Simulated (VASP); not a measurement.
# NbSn2 (P1) in VASP: single point with PBEsol

Aim: the single point of NbSn2 with PBEsol.

Program: VASP 6.6.1. These are calculated values, not measurements. Logs are shortened: lines on timing, memory, paths and dates and some standing lists are left out, and cuts for length are marked.

**1. The cell of the first run**

The typed cell holds 24 atoms: a = 10.759 Å, b = 9.972 Å, c = 11.363 Å, α = 81.91°, β = 66.57°, γ = 31.52°.

**2. Single point, PBEsol (atoms moved at random)**

Input file INCAR:

```
SYSTEM = NbSn2
GGA = PS
ISMEAR = 1
SIGMA = 0.1
LWAVE = .False.
LCHARG = .False.
ISIF = 2
ISYM = 0
PREC = Accurate
LASPH = .True.
LREAL = .False.
ALGO = Normal
EDIFF = 1E-7
NELM = 120
GGA_COMPAT = .False.
ENCUT = 590
```

Input file KPOINTS:

```
k-points
0
Gamma
  1 1 1
```

Input file POSCAR:

```
NbSn2
1.0
    0.0000000000      4.9300000000      9.5635000000
    2.8238500000      0.0000000000      9.5635000000
    5.6477000000      9.8600000000      0.0000000000
Sn Nb
16 8
Direct
    0.6713910000      0.3256810000      0.3307310000
    0.6696060000      0.3273210000      0.8324100000
    0.3370230000      0.6588630000      0.1670020000
    0.3250640000      0.6732740000      0.6652710000
    0.5835480000      0.9194510000      0.2895010000
    0.5784740000      0.9155610000      0.7920580000
    0.9239630000      0.5757960000      0.4527810000
    0.9249480000      0.5756400000      0.9596500000
    0.9170000000      0.9211180000      0.0395800000
    0.9142930000      0.9168970000      0.5425140000
    0.0871690000      0.0808050000      0.4545260000
    0.0887100000      0.0787150000      0.9582250000
    0.3290160000      0.3344610000      0.0860970000
    0.3315360000      0.3380180000      0.5822250000
    0.1746190000      0.1605090000      0.1629510000
    0.1814720000      0.1550620000      0.6592240000
    0.6288880000      0.6198060000      0.1849410000
    0.6300090000      0.6244090000      0.6851800000
    0.3827300000      0.3644310000      0.3078360000
    0.3783140000      0.3650990000      0.8090740000
    0.6261210000      0.6240870000      0.4325530000
    0.6259480000      0.6203380000      0.9378300000
    0.8866100000      0.8641240000      0.3060860000
    0.8633780000      0.8892860000      0.8145750000
```

Potentials or basis: VASP PAW PBE potentials, release 64 (Sn_d, Nb_sv).

The run is started by

```console
> cat potpaw_PBE.64/Sn_d/POTCAR potpaw_PBE.64/Nb_sv/POTCAR > POTCAR
> mpirun -np 8 vasp_std > vasp.out
```

OUTCAR:

```text
SYSTEM = NbSn2
   GGA = PS
   ISMEAR = 1
   ISIF = 2
   ISYM = 0
   PREC = Accurate
   LASPH = .True.
   LREAL = .False.
   EDIFF = 1E-7
   NELM = 120
   ENCUT = 590

 ion  position               nearest neighbor table
   1  0.671  0.326  0.331-  23 2.88  19 2.90  21 2.91  17 2.92   3 3.26   3 3.27   4 3.28  14 3.55
                             9 3.58  12 3.62  15 3.62  10 3.65  11 3.66  10 3.66  11 3.67
   2  0.670  0.327  0.832-  24 2.80  22 2.90  20 2.94  18 2.96   4 3.21   3 3.28   4 3.35   9 3.60
                            13 3.60  10 3.61   9 3.63  12 3.65  16 3.65  11 3.67  12 3.69
   3  0.337  0.659  0.167-  23 2.84  19 2.87  22 2.90  17 2.91   1 3.26   1 3.27   2 3.28  13 3.56
                             9 3.56  15 3.63  11 3.63  10 3.64  12 3.65   9 3.65  12 3.67
   4  0.325  0.673  0.665-  24 2.88  21 2.93  20 2.96  18 2.98   2 3.21   1 3.28   2 3.35  14 3.54
                            16 3.58  10 3.61   9 3.62  11 3.63  12 3.66  10 3.66  11 3.69
   5  0.584  0.919  0.290-  19 2.82  23 2.89  21 2.91  17 2.94   7 3.22   8 3.24   7 3.29  11 3.59
                            16 3.59   9 3.59  13 3.60  13 3.60  15 3.64  14 3.64  15 3.68
   6  0.578  0.916  0.792-  18 2.81  20 2.87  22 2.90  24 2.96   8 3.22   7 3.31   8 3.36  12 3.51
                            15 3.58  16 3.60  10 3.61  16 3.66  14 3.67  13 3.67  14 3.69
   7  0.924  0.576  0.453-  19 2.88  18 2.88  23 2.90  21 2.91   5 3.22   5 3.29   6 3.31  13 3.56
                            11 3.56  10 3.59  16 3.60  15 3.61  16 3.66  14 3.67  14 3.70
   8  0.925  0.576  0.960-  20 2.84  17 2.89  22 2.96  24 2.97   6 3.22   5 3.24   6 3.36  12 3.57
                            13 3.59  15 3.60   9 3.61  15 3.64  14 3.66  13 3.67  16 3.70
   9  0.917  0.921  0.040-  19 2.90  23 2.94  24 2.95  20 3.01  12 3.15  13 3.28  13 3.31   3 3.56
                             1 3.58   5 3.59   2 3.60   8 3.61   4 3.62   2 3.63   3 3.65
  10  0.914  0.917  0.543-  20 2.90  24 2.93  23 2.98  19 3.00  14 3.22  11 3.22  14 3.25   7 3.59
                             6 3.61   4 3.61   2 3.61   3 3.64   1 3.65   4 3.66   1 3.66
  11  0.087  0.081  0.455-  21 2.93  17 2.93  18 2.96  21 2.97  10 3.22  15 3.25  16 3.26   7 3.56
                             5 3.59   4 3.63   3 3.63   1 3.66   1 3.67   2 3.67   4 3.69
  12  0.089  0.079  0.958-  17 2.91  22 2.92  18 2.95  22 2.95   9 3.15  15 3.23  16 3.32   6 3.51
                             8 3.57   1 3.62   2 3.65   3 3.65   4 3.66   3 3.67   2 3.69
  13  0.329  0.334  0.086-  23 2.86  19 2.90  24 2.92  20 2.99  15 3.14   9 3.28   9 3.31   7 3.56
                             3 3.56   8 3.59   2 3.60   5 3.60   5 3.60   8 3.67   6 3.67
  14  0.332  0.338  0.582-  20 2.90  19 2.96  24 2.98  23 3.00  16 3.19  10 3.22  10 3.25   4 3.54
                             1 3.55   5 3.64   8 3.66   7 3.67   6 3.67   6 3.69   7 3.70
  15  0.175  0.161  0.163-  22 2.92  21 2.95  17 2.95  17 2.97  13 3.14  12 3.23  11 3.25   6 3.58
                             8 3.60   7 3.61   1 3.62   3 3.63   8 3.64   5 3.64   5 3.68
  16  0.181  0.155  0.659-  21 2.90  18 2.92  18 2.97  22 3.01  14 3.19  11 3.26  12 3.32   4 3.58
                             5 3.59   7 3.60   6 3.60   2 3.65   7 3.66   6 3.66   8 3.70
  17  0.629  0.620  0.185-  21 2.81  22 2.82   8 2.89   3 2.91  12 2.91   1 2.92  11 2.93   5 2.94
                            15 2.95  15 2.97
  18  0.630  0.624  0.685-   6 2.81  22 2.85   7 2.88  21 2.89  16 2.92  12 2.95  11 2.96   2 2.96
                            16 2.97   4 2.98
  19  0.383  0.364  0.308-   5 2.82  23 2.83  23 2.85   3 2.87   7 2.88   9 2.90   1 2.90  13 2.90
                            14 2.96  10 3.00
  20  0.378  0.365  0.809-  24 2.78   8 2.84   6 2.87  10 2.90  14 2.90  24 2.91   2 2.94   4 2.96
                            13 2.99   9 3.01
  21  0.626  0.624  0.433-  17 2.81  18 2.89  16 2.90   5 2.91   7 2.91   1 2.91   4 2.93  11 2.93
                            15 2.95  11 2.97
  22  0.626  0.620  0.938-  17 2.82  18 2.85   2 2.90   3 2.90   6 2.90  15 2.92  12 2.92  12 2.95
                             8 2.96  16 3.01
  23  0.887  0.864  0.306-  19 2.83   3 2.84  19 2.85  13 2.86   1 2.88   5 2.89   7 2.90   9 2.94
                            10 2.98  14 3.00
  24  0.863  0.889  0.815-  20 2.78   2 2.80   4 2.88  20 2.91  13 2.92  10 2.93   9 2.95   6 2.96
                             8 2.97  14 2.98

IMPORTANT INFORMATION: All symmetrisations will be switched off!
NOSYMM: (Re-)initialisation of all symmetry stuff for point group C_1.

----------------------------------------------------------------------------------------

                                     Primitive cell

  volume of cell :     532.5561

  direct lattice vectors                    reciprocal lattice vectors
     0.000000000  4.930000000  9.563500000    -0.177063229  0.101419878  0.052282114
     2.823850000  0.000000000  9.563500000     0.177063229 -0.101419878  0.052282114
     5.647700000  9.860000000  0.000000000     0.088531615  0.050709939 -0.026141057

  length of vectors
    10.759434569  9.971692989 11.362927232     0.210643771  0.210643771  0.105321886

  position of ions in fractional coordinates (direct lattice)
     0.671391000  0.325681000  0.330731000
     0.669606000  0.327321000  0.832410000
     0.337023000  0.658863000  0.167002000
     0.325064000  0.673274000  0.665271000
     0.583548000  0.919451000  0.289501000
     0.578474000  0.915561000  0.792058000
[... 16 lines left out ...]
     0.886610000  0.864124000  0.306086000
     0.863378000  0.889286000  0.814575000

  ion indices of the primitive-cell ions
   primitive index   ion index
                 1           1
                 2           2
                 3           3
                 4           4
                 5           5
                 6           6
[... 16 lines left out ...]
                23          23
                24          24

----------------------------------------------------------------------------------------

 KPOINTS: k-points

Automatic generation of k-mesh.
 Grid dimensions read from file:
 generate k-points for:    1    1    1

 Generating k-lattice:

  Cartesian coordinates                     Fractional coordinates (reciprocal lattice)
    -0.177063229  0.101419878  0.052282114     1.000000000  0.000000000  0.000000000
     0.177063229 -0.101419878  0.052282114     0.000000000  1.000000000  0.000000000
     0.088531615  0.050709939 -0.026141057    -0.000000000 -0.000000000  1.000000000

  Length of vectors
     0.210643771  0.210643771  0.105321886

  Shift w.r.t. Gamma in fractional coordinates (k-lattice)
     0.000000000  0.000000000  0.000000000

 Subroutine IBZKPT returns following result:
 ===========================================

 Found      1 irreducible k-points:

 Following reciprocal coordinates:
            Coordinates               Weight
  0.000000  0.000000  0.000000      1.000000
   k-points           NKPTS =      1   k-points in BZ     NKDIM =      1   number of bands    NBANDS=    200
   number of dos      NEDOS =    301   number of ions     NIONS =     24
   total plane-waves  NPLWV = 648000
   dimension x,y,z NGX =    90 NGY =   80 NGZ =   90
   dimension x,y,z NGXF=   180 NGYF=  160 NGZF=  180
   ions per type =              16   8
   NGX,Y,Z   is equivalent  to a cutoff of  13.91, 13.34, 13.17 a.u.
   NGXF,Y,Z  is equivalent  to a cutoff of  27.81, 26.67, 26.33 a.u.
 SYSTEM =  NbSn2
   PREC   = accura    normal or accurate (medium, high low for compatibility)
   ISTART =      0    job   : 0-new  1-cont  2-samecut
   ICHARG =      2    charge: 1-file 2-atom 10-const
   ISPIN  =      1    spin polarized calculation?
   LNONCOLLINEAR =      F non collinear calculations
   LSORBIT =      F    spin-orbit coupling
   LASPH  =      T    aspherical Exc in radial PAW
   ENCUT  =  590.0 eV  43.36 Ry    6.59 a.u.  21.31 19.75 22.50*2*pi/ulx,y,z
   NELM   =    120;   NELMIN=  2; NELMDL= -5     # of ELM steps
   EDIFF  = 0.1E-06   stopping-criterion for ELM
   LREAL  =      F    real-space projection
   EDIFFG = 0.1E-05   stopping-criterion for IOM
   NSW    =      0    number of steps for IOM
   IBRION =     -1    ionic relax: 0-MD 1-quasi-New 2-CG
   NFREE  =      0    steps in history (QN), initial steepest desc. (CG)
   ISIF   =      2    stress and relaxation
   ISYM   =      0    0-nonsym 1-usesym 2-fastsym
   POTIM  = 0.5000    time-step for ionic-motion
   TEBEG  =    0.0;   TEEND  =   0.0 temperature during run

   SCALEE = 1.0000    scale energy and forces
   PSTRESS=    0.0 pullay stress
   NELECT =     328.0000    total number of electrons
   NUPDOWN=      -1.0000    fix difference up-down
   EMIN   =  10.00;   EMAX   =-10.00  energy-range for DOS
   EFERMI =   0.00;   METHOD = LEGACY
   ISMEAR =     1;   SIGMA  =   0.10  broadening in eV -4-tet -1-fermi 0-gaus
   EFERMI_NEDOS =   21; number of points for ismear=-14 and -15
   IALGO  =     38    algorithm
   IMIX   =      4    mixing-type and parameters
     AMIX     =   0.40;   BMIX     =  1.00
     AMIX_MAG =   1.60;   BMIX_MAG =  1.00
  volume/ion in A,a.u.               =      22.19       149.74
  Fermi-wavevector in a.u.,A,eV,Ry     =   1.392871  2.632145 26.396532  1.940090
  Thomas-Fermi vector in A             =   2.516572
   LORBIT       =      0    0 simple, 1 ext, 2 COOP (PROOUT), +10 PAW based schemes
   GGA     = PS    functional components
   LHFCALC =     F    Hartree Fock is set to
   AEXX    =    0.0000 exact exchange contribution
   IVDW    =     0    specifies the selected vdW correction
   LEPSILON=     F    determine dielectric tensor
   LRPA    =     F    only Hartree local field effects (RPA)

   CSHIFT  =0.1000    complex shift for real part using Kramers Kronig

   OMEGAMAX=  -1.0    maximum frequency
 non-spin polarized calculation
 Methfessel and Paxton  Order N= 1 SIGMA  =   0.10
  energy-cutoff  :      590.00
  volume of cell :      532.56
 maximum number of plane-waves:     17355
 NGX is ok and might be reduce to    90
   NGX = 43   NGY = 39   NGZ = 45

 number of electron     328.0000014 magnetization

 Free energy of the ion-electron system (eV)
  ---------------------------------------------------
  ext. energy  EPLUGINS =         0.00000000
  ---------------------------------------------------
  free energy    TOTEN  =      -163.07321366 eV

  energy without entropy =     -163.09055299  energy(sigma->0) =     -163.07899343

 E-fermi :   9.3357     XC(G=0): -11.4550

 val. band max:        9.2483647422   @ k =   0.0000   0.0000   0.0000
 cond. band min:       9.4173312626   @ k =   0.0000   0.0000   0.0000
 fundamental gap:      0.1689665203
 Fermi energy:         9.3357047379

 k-point     1 :       0.0000    0.0000    0.0000
  band No.  band energies     occupation
      1     -45.7152      2.00000
      2     -45.6551      2.00000
      3     -45.5984      2.00000
      4     -45.5397      2.00000
      5     -45.4233      2.00000
      6     -45.3722      2.00000
[... 168 lines left out ...]
    175      11.2638     -0.00000
    176      11.2891     -0.00000
 [bands above 176 left out]

------------------------ aborting loop because EDIFF is reached ----------------------------------------

  FORCE on cell =-STRESS in cart. coord.  units (eV):
  Direction    XX          YY          ZZ          XY          YZ          ZX
  --------------------------------------------------------------------------------------
  -------------------------------------------------------------------------------------
  Total      -22.8392113     -5.1812378      5.9436837      5.1459594      0.7780352      1.0271821
  in kB      -68.7110031    -15.5875805     17.8813735     15.4814468      2.3406929      3.0902430
  external PRESSURE =     -22.1390700 kB  Pullay stress =       0.0000000 kB

 VOLUME and BASIS-vectors are now :
 -----------------------------------------------------------------------------
  energy-cutoff  :      590.00
  volume of cell :      532.56
      direct lattice vectors                 reciprocal lattice vectors
     0.000000000  4.930000000  9.563500000    -0.177063229  0.101419878  0.052282114
     2.823850000  0.000000000  9.563500000     0.177063229 -0.101419878  0.052282114
     5.647700000  9.860000000  0.000000000     0.088531615  0.050709939 -0.026141057

 POSITION                                       TOTAL-FORCE (eV/Angst)
 -----------------------------------------------------------------------------------
      2.78754      6.57097      9.53550         0.080114      0.224479      0.514321
      5.62551     11.50872      9.53411         0.173470     -0.010311      0.804872
      2.80371      3.30816      9.52416         0.136776     -0.450220      0.735279
      5.65848      8.16214      9.54761        -0.100701     -0.018389      0.653739
      4.23141      5.73137     14.37393        -0.171820     -0.252913     -0.796565
      7.05871     10.66157     14.28820        -0.020152      0.046770      0.154049
[... 16 lines left out ...]
      4.16884      7.38900     16.74314         0.284852      0.023725     -0.175922
      7.11169     12.28816     16.76160        -1.092865     -0.349580     -1.212100
 -----------------------------------------------------------------------------------
    total drift:                               -0.000323     -0.000085      0.000076

  FREE ENERGIE OF THE ION-ELECTRON SYSTEM (eV)
  ---------------------------------------------------
  free  energy   TOTEN  =      -163.0732136554 eV

  energy  without entropy=     -163.0905529873  energy(sigma->0) =     -163.07899343
```

It took 1.9 min on 8 MPI ranks of Intel Xeon Platinum 8259CL at 2.50GHz (Skylake/Cascade Lake), shared host; peak memory 0.35 GiB.

What came out:

```yaml
Free_energy: -163.0732 eV
Pressure: -2.2 GPa
Largest_force: 2.147 eV/Å
```

Forces on the atoms (eV/Å):
```
Sn   0.080  0.224  0.514
Sn   0.173 -0.010  0.805
Sn   0.137 -0.450  0.735
Sn  -0.101 -0.018  0.654
Sn  -0.172 -0.253 -0.797
Sn  -0.020  0.047  0.154
Sn  -0.034  0.315 -0.413
Sn  -0.016 -0.048 -0.644
Sn  -0.406  0.019  0.360
Sn  -0.402 -0.199  0.404
Sn   0.217 -0.181 -1.146
Sn  -0.048 -0.235 -1.246
Sn  -0.336 -0.266 -0.456
Sn  -0.177 -0.133 -0.412
Sn   0.045  0.075  0.988
Sn   0.289 -0.002  0.979
Nb   0.209  0.377 -1.007
Nb   0.026  0.234 -2.134
Nb   0.616  0.548  0.330
Nb   1.358  0.499  1.008
Nb  -0.062  0.175  1.092
Nb  -0.570 -0.392  1.617
Nb   0.285  0.024 -0.176
Nb  -1.093 -0.350 -1.212
```

Levels at points of the mesh, in eV from the Fermi level:
```tsv
k point	band 162	band 163	band 164	band 165	band 166	band 167
(0.00, 0.00, 0.00)	-0.35	-0.28	-0.09	0.08	0.18	0.59
```

Caveat: the k points lie up to 1.12 Å⁻¹ apart, too coarse for converged energies, forces and pressures; the cell differs from its parent crystal (atoms moved at random); the PAW data sets were made with another functional, which shifts forces and pressure a little; spin-orbit coupling is left out, which moves the levels of the heavy elements.
